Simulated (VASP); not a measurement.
**MgPd: single point with LDA**

Crystal: MgPd.

```
Mg Pd
1.0
     3.16000    0.00000    0.00000
     0.00000    3.16000    0.00000
     0.00000    0.00000    3.16000
Mg Pd
1 1
Cartesian
  0.0952 0.2404 0.0219
  1.5327 1.6759 1.5567
```

* Program: VASP 6.6.1
* Task: single point
* Functional: LDA
* Potentials or basis: VASP PAW LDA potentials, release 64 (Mg, Pd)
* Cutoff: 520 eV
* k mesh: 6 × 6 × 6
* Occupations: fermi-dirac, width 0.1 eV
* Spin: no spin polarisation
* Dipole correction: no
* Further INCAR settings: ALGO = Normal; EDIFF = 1e-06; NBANDS = 13

The pressure is -3.9 GPa. The largest force is 0.862 eV/Å. The band gap on the k mesh is zero (bands 6 and 7 overlap by 3.68 eV).

Forces in eV/Å, atoms in the order of the input:
```
Mg  -0.589 -0.597 -0.197
Pd   0.589  0.597  0.197
```

Stress tensor (GPa, compression positive):
```
-4.12  1.35  0.45
 1.35 -4.14  0.46
 0.45  0.46 -3.37
```

Levels at points of the mesh, in eV from the Fermi level:
```csv
k point,band 3,band 4,band 5,band 6,band 7,band 8,band 9,band 10
"(0.00, 0.00, 0.00)",-3.97,-2.01,-1.97,-1.96,6.99,7.06,7.13,10.04
"(0.50, 0.00, 0.00)",-3.34,-2.75,-2.73,-1.89,-0.21,8.71,10.42,10.47
"(0.00, 0.50, 0.00)",-3.34,-2.75,-2.73,-1.89,-0.21,8.71,10.42,10.47
"(0.00, 0.00, 0.50)",-3.35,-2.75,-2.75,-1.87,-0.23,8.71,10.49,10.49
"(0.50, 0.50, 0.00)",-2.65,-2.62,-1.27,-0.17,-0.11,2.70,5.22,13.22
"(0.00, 0.50, 0.50)",-2.64,-2.62,-1.27,-0.15,-0.13,2.68,5.22,13.30
"(0.50, 0.00, 0.50)",-2.64,-2.62,-1.27,-0.15,-0.13,2.68,5.22,13.30
"(0.50, 0.50, 0.50)",-4.13,-1.23,-1.22,3.46,3.49,3.50,5.94,7.24
```

Run time: 20 s on 1 thread of AMD EPYC 7R13 Processor (Zen 3) (shared host), peak memory 0.14 GiB.

Caveat: the cell stands under tension.
